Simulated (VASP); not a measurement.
# Se (P3_121) in VASP: single point with PBE

Aim: the single point of Se with PBE.

Everything below comes from runs of VASP 6.6.1. Logs are shortened: lines on timing, memory, paths and dates and some standing lists are left out, and cuts for length are marked.

## (1) The cell of the first run

Symmetry: P3_121, No. 152, trigonal system. Conventional cell: a = 3.945 Å, b = 3.945 Å, c = 5.121 Å, α = 90.00°, β = 90.00°, γ = 120.00°. Se (site symmetry 2) has 6 Se at 2.45 to 3.09 Å within 3.2 Å.

## (2) Single point, PBE (strained cell)

Contents of INCAR:

```
PREC = Accurate ; ENCUT = 500
EDIFF = 1E-6 ; ISMEAR = 0
SIGMA = 0.01 ; LREAL = False
LASPH = True ; NELM = 120
ALGO = Normal ; ISIF = 2
LWAVE = False ; LCHARG = True
GGA = PE ; LELF = True
LVHAR = True ; NBANDS = 16
GGA_COMPAT = False
```

Contents of KPOINTS:

```
Automatic mesh
0
Gamma
  12 12 8
```

Contents of POSCAR:

```
Se
1.0
    3.9454624803      0.0000000000      0.0000000000
   -1.9727312401      3.4168707376      0.0000000000
    0.0000000000      0.0000000000      5.1209923769
Se
3
Direct
    0.2575379283      0.0000000000      0.3333333333
    0.0000000000      0.2575379283      0.6666666667
    0.7424620717      0.7424620717      0.0000000000
```

Potentials or basis: VASP PAW PBE potentials, release 64 (Se).

On the command line:

```bash
> cat potpaw_PBE.64/Se/POTCAR > POTCAR
> mpirun -np 1 vasp_std > vasp.out
```

OUTCAR:

```text
PREC = Accurate
   ENCUT = 500
   EDIFF = 1E-6
   ISMEAR = 0
   LREAL = False
   LASPH = True
   NELM = 120
   ISIF = 2
   GGA = PE

 ion  position               nearest neighbor table
   1  0.258  0.000  0.333-   3 2.45   2 2.45
   2  0.000  0.258  0.667-   3 2.45   1 2.45
   3  0.742  0.742  0.000-   2 2.45   1 2.45

  LATTYP: Found a hexagonal cell.
 ALAT       =     3.9454624803
 C/A-ratio  =     1.2979447663

  Lattice vectors:

 A1 = (   3.9454624803,   0.0000000000,   0.0000000000)
 A2 = (  -1.9727312401,   3.4168707376,   0.0000000000)
 A3 = (   0.0000000000,   0.0000000000,   5.1209923769)

Analysis of symmetry for initial positions (statically):
=====================================================================
 Subroutine PRICEL returns:
 Original cell was already a primitive cell.

 Routine SETGRP: Setting up the symmetry group for a
 hexagonal supercell.

 Subroutine GETGRP returns: Found  6 space group operations
 (whereof  2 operations were pure point group operations)
 out of a pool of 24 trial point group operations.

The static configuration has the point symmetry C_2 .
 The point group associated with its full space group is D_3 .

Analysis of symmetry for dynamics (positions and initial velocities):
=====================================================================
 Subroutine PRICEL returns:
 Original cell was already a primitive cell.

 Routine SETGRP: Setting up the symmetry group for a
 hexagonal supercell.

 Subroutine GETGRP returns: Found  6 space group operations
 (whereof  2 operations were pure point group operations)
 out of a pool of 24 trial point group operations.

The dynamic configuration has the point symmetry C_2 .
 The point group associated with its full space group is D_3 .

 Subroutine INISYM returns: Found  6 space group operations
 (whereof  2 operations are pure point group operations),
 and found     1 'primitive' translations

----------------------------------------------------------------------------------------

                                     Primitive cell

  volume of cell :      69.0368

  direct lattice vectors                    reciprocal lattice vectors
     3.945462480  0.000000000  0.000000000     0.253455711  0.146332723  0.000000000
    -1.972731240  3.416870738  0.000000000     0.000000000  0.292665446  0.000000000
     0.000000000  0.000000000  5.120992377     0.000000000  0.000000000  0.195274651

  length of vectors
     3.945462480  3.945462480  5.120992377     0.292665446  0.292665446  0.195274651

  position of ions in fractional coordinates (direct lattice)
     0.257537928  0.000000000  0.333333333
     1.000000000  0.257537928  0.666666667
     0.742462072  0.742462072  0.000000000

  ion indices of the primitive-cell ions
   primitive index   ion index
                 1           1
                 2           2
                 3           3

----------------------------------------------------------------------------------------

 KPOINTS: Automatic mesh

Automatic generation of k-mesh.
 Grid dimensions read from file:
 generate k-points for:   12   12    8

 Generating k-lattice:

  Cartesian coordinates                     Fractional coordinates (reciprocal lattice)
     0.021121309  0.012194394  0.000000000     0.083333333  0.000000000  0.000000000
     0.000000000  0.024388787  0.000000000     0.000000000  0.083333333  0.000000000
     0.000000000  0.000000000  0.024409331     0.000000000  0.000000000  0.125000000

  Length of vectors
     0.024388787  0.024388787  0.024409331

  Shift w.r.t. Gamma in fractional coordinates (k-lattice)
     0.000000000  0.000000000  0.000000000

 Subroutine IBZKPT returns following result:
 ===========================================

 Found    131 irreducible k-points:

 Following reciprocal coordinates:
            Coordinates               Weight
  0.000000  0.000000  0.000000      1.000000
  0.083333  0.000000  0.000000      6.000000
  0.166667  0.000000  0.000000      6.000000
  0.250000  0.000000  0.000000      6.000000
  0.333333  0.000000  0.000000      6.000000
  0.416667  0.000000  0.000000      6.000000
[... 16 lines left out ...]
  0.166667  0.000000  0.125000      6.000000
  0.000000  0.166667  0.125000      6.000000
 [... further k-points ...]
   k-points           NKPTS =    131   k-points in BZ     NKDIM =    131   number of bands    NBANDS=     16
   number of dos      NEDOS =    301   number of ions     NIONS =      3
   total plane-waves  NPLWV =  36000
   dimension x,y,z NGX =    30 NGY =   30 NGZ =   40
   dimension x,y,z NGXF=    60 NGYF=   60 NGZF=   80
   ions per type =               3
   NGX,Y,Z   is equivalent  to a cutoff of  12.64, 12.64, 12.99 a.u.
   NGXF,Y,Z  is equivalent  to a cutoff of  25.28, 25.28, 25.97 a.u.
 SYSTEM =  unknown system
   PREC   = accura    normal or accurate (medium, high low for compatibility)
   ISTART =      0    job   : 0-new  1-cont  2-samecut
   ICHARG =      2    charge: 1-file 2-atom 10-const
   ISPIN  =      1    spin polarized calculation?
   LNONCOLLINEAR =      F non collinear calculations
   LSORBIT =      F    spin-orbit coupling
   LASPH  =      T    aspherical Exc in radial PAW
   ENCUT  =  500.0 eV  36.75 Ry    6.06 a.u.   7.19  7.19  9.34*2*pi/ulx,y,z
   NELM   =    120;   NELMIN=  2; NELMDL= -5     # of ELM steps
   EDIFF  = 0.1E-05   stopping-criterion for ELM
   LREAL  =      F    real-space projection
   EDIFFG = 0.1E-04   stopping-criterion for IOM
   NSW    =      0    number of steps for IOM
   IBRION =     -1    ionic relax: 0-MD 1-quasi-New 2-CG
   NFREE  =      0    steps in history (QN), initial steepest desc. (CG)
   ISIF   =      2    stress and relaxation
   ISYM   =      2    0-nonsym 1-usesym 2-fastsym
   POTIM  = 0.5000    time-step for ionic-motion
   TEBEG  =    0.0;   TEEND  =   0.0 temperature during run
   PSTRESS=    0.0 pullay stress
   NELECT =      18.0000    total number of electrons
   NUPDOWN=      -1.0000    fix difference up-down
   EMIN   =  10.00;   EMAX   =-10.00  energy-range for DOS
   EFERMI =   0.00;   METHOD = LEGACY
   ISMEAR =     0;   SIGMA  =   0.01  broadening in eV -4-tet -1-fermi 0-gaus
   EFERMI_NEDOS =   21; number of points for ismear=-14 and -15
   IALGO  =     38    algorithm
   IMIX   =      4    mixing-type and parameters
     AMIX     =   0.40;   BMIX     =  1.00
     AMIX_MAG =   1.60;   BMIX_MAG =  1.00
  volume/ion in A,a.u.               =      23.01       155.29
  Fermi-wavevector in a.u.,A,eV,Ry     =   1.045857  1.976382 14.882270  1.093816
  Thomas-Fermi vector in A             =   2.180670
   LORBIT       =      0    0 simple, 1 ext, 2 COOP (PROOUT), +10 PAW based schemes
   GGA     = PE    functional components
   LHFCALC =     F    Hartree Fock is set to
   AEXX    =    0.0000 exact exchange contribution
   IVDW    =     0    specifies the selected vdW correction
   LEPSILON=     F    determine dielectric tensor
   LRPA    =     F    only Hartree local field effects (RPA)
 non-spin polarized calculation
 Gauss-broadening in eV      SIGMA  =   0.01
  energy-cutoff  :      500.00
  volume of cell :       69.04
 maximum number of plane-waves:      1781
 NGX is ok and might be reduce to    30

 number of electron      18.0000000 magnetization

 Free energy of the ion-electron system (eV)
  ---------------------------------------------------
  ext. energy  EPLUGINS =         0.00000000
  ---------------------------------------------------
  free energy    TOTEN  =       -10.32697978 eV

  energy without entropy =      -10.32697978  energy(sigma->0) =      -10.32697978

 E-fermi :   4.5276     XC(G=0):  -9.7494

 val. band max:        4.4346988902   @ k =   0.3333   0.3333   0.5000
 cond. band min:       4.7946123194   @ k =   0.3333   0.3333   0.5000
 fundamental gap:      0.3599134292
 Fermi energy:         4.5276303893

 k-point     1 :       0.0000    0.0000    0.0000
  band No.  band energies     occupation
      1     -11.9011      2.00000
      2      -7.7085      2.00000
      3      -7.7085      2.00000
      4       0.6835      2.00000
      5       1.0346      2.00000
      6       1.0346      2.00000
[... 8 lines left out ...]
     15      11.7067      0.00000
     16      12.6316      0.00000

 k-point     2 :       0.0833    0.0000    0.0000
  band No.  band energies     occupation
      1     -11.8459      2.00000
      2      -7.7259      2.00000
      3      -7.6926      2.00000
      4       0.2337      2.00000
      5       0.7429      2.00000
      6       0.9716      2.00000
[... 8 lines left out ...]
     15      11.9599      0.00000
     16      12.5399      0.00000

 k-point     3 :       0.1667    0.0000    0.0000
  band No.  band energies     occupation
      1     -11.6849      2.00000
      2      -7.7928      2.00000
      3      -7.6474      2.00000
      4      -0.4970      2.00000
      5       0.2723      2.00000
      6       0.7286      2.00000
[... 8 lines left out ...]
     15      12.3032      0.00000
     16      12.7636      0.00000

 k-point     4 :       0.2500    0.0000    0.0000
  band No.  band energies     occupation
      1     -11.4345      2.00000
      2      -7.9403      2.00000
      3      -7.5820      2.00000
      4      -1.0609      2.00000
      5      -0.1753      2.00000
      6       0.4415      2.00000
[... 8 lines left out ...]
     15      12.7245      0.00000
     16      13.4576      0.00000
[... 324 lines left out ...]
 k-point    22 :       0.0000    0.0833    0.1250
  band No.  band energies     occupation
      1     -11.7739      2.00000
      2      -8.5790      2.00000
      3      -6.8293      2.00000
      4       0.3136      2.00000
      5       0.4500      2.00000
      6       1.1240      2.00000
[... 8 lines left out ...]
     15      12.0033      0.00000
     16      12.3021      0.00000

 k-point    23 :       0.1667    0.0000    0.1250
  band No.  band energies     occupation
      1     -11.6156      2.00000
      2      -8.5143      2.00000
      3      -6.9542      2.00000
      4      -0.4243      2.00000
      5       0.4335      2.00000
      6       0.8024      2.00000
[... 8 lines left out ...]
     15      12.0205      0.00000
     16      12.4167      0.00000

 k-point    24 :       0.0000    0.1667    0.1250
  band No.  band energies     occupation
      1     -11.6135      2.00000
      2      -8.5489      2.00000
      3      -6.8918      2.00000
      4      -0.4358      2.00000
      5      -0.0322      2.00000
      6       0.8279      2.00000
[... 8 lines left out ...]
     15      12.3870      0.00000
     16      12.9640      0.00000

 [... further k-points ...]

------------------------ aborting loop because EDIFF is reached ----------------------------------------

  FORCE on cell =-STRESS in cart. coord.  units (eV):
  Direction    XX          YY          ZZ          XY          YZ          ZX
  --------------------------------------------------------------------------------------
  -------------------------------------------------------------------------------------
  Total        2.0141543      2.0141543      2.1915519      0.0000000      0.0000000      0.0000000
  in kB       46.7436616     46.7436616     50.8606309      0.0000000      0.0000000      0.0000000
  external PRESSURE =      48.1159847 kB  Pullay stress =       0.0000000 kB

 VOLUME and BASIS-vectors are now :
 -----------------------------------------------------------------------------
  energy-cutoff  :      500.00
  volume of cell :       69.04
      direct lattice vectors                 reciprocal lattice vectors
     3.945462480  0.000000000  0.000000000     0.253455711  0.146332723  0.000000000
    -1.972731240  3.416870738  0.000000000     0.000000000  0.292665446  0.000000000
     0.000000000  0.000000000  5.120992377     0.000000000  0.000000000  0.195274651

 POSITION                                       TOTAL-FORCE (eV/Angst)
 -----------------------------------------------------------------------------------
      1.01611      0.00000      1.70700         0.019543     -0.000000     -0.000000
     -0.50805      0.87997      3.41399        -0.009771      0.016924      0.000000
      1.46468      2.53690      0.00000        -0.009771     -0.016924      0.000000
 -----------------------------------------------------------------------------------
    total drift:                               -0.000001     -0.000001      0.000000

  FREE ENERGIE OF THE ION-ELECTRON SYSTEM (eV)
  ---------------------------------------------------
  free  energy   TOTEN  =       -10.3269797833 eV

  energy  without entropy=      -10.3269797833  energy(sigma->0) =      -10.32697978
```

Run time: 3.6 min. Hardware: 1 thread of Intel Xeon 8259CL, shared host; peak memory 0.22 GiB.

What came out:

| Item | Value |
| --- | --- |
| Free energy | -10.3270 eV |
| Pressure | 4.8 GPa |
| Largest force | 0.020 eV/Å |
| Band gap on the k mesh | 0.36 eV |

Forces in eV/Å, atoms in the order of the input:
```
Se   0.020  0.000  0.000
Se  -0.010  0.017  0.000
Se  -0.010 -0.017  0.000
```

Levels at points of the mesh, in eV from the valence-band top:
```
           k point  band 7  band 8  band 9  band 10  band 11  band 12
(0.00, 0.00, 0.00)   -1.99   -1.99   -0.76     1.35     1.35     2.01
(0.50, 0.00, 0.00)   -4.01   -1.42   -1.01     1.25     1.41     3.99
(0.00, 0.00, 0.50)   -1.54   -1.34   -1.34     0.74     0.77     0.77
(0.50, 0.00, 0.50)   -2.77   -2.30   -0.17     1.14     2.41     3.04
```

Caveat: the cell differs from its parent crystal (strained cell); the cell stands under pressure. A k mesh can miss the band edges.
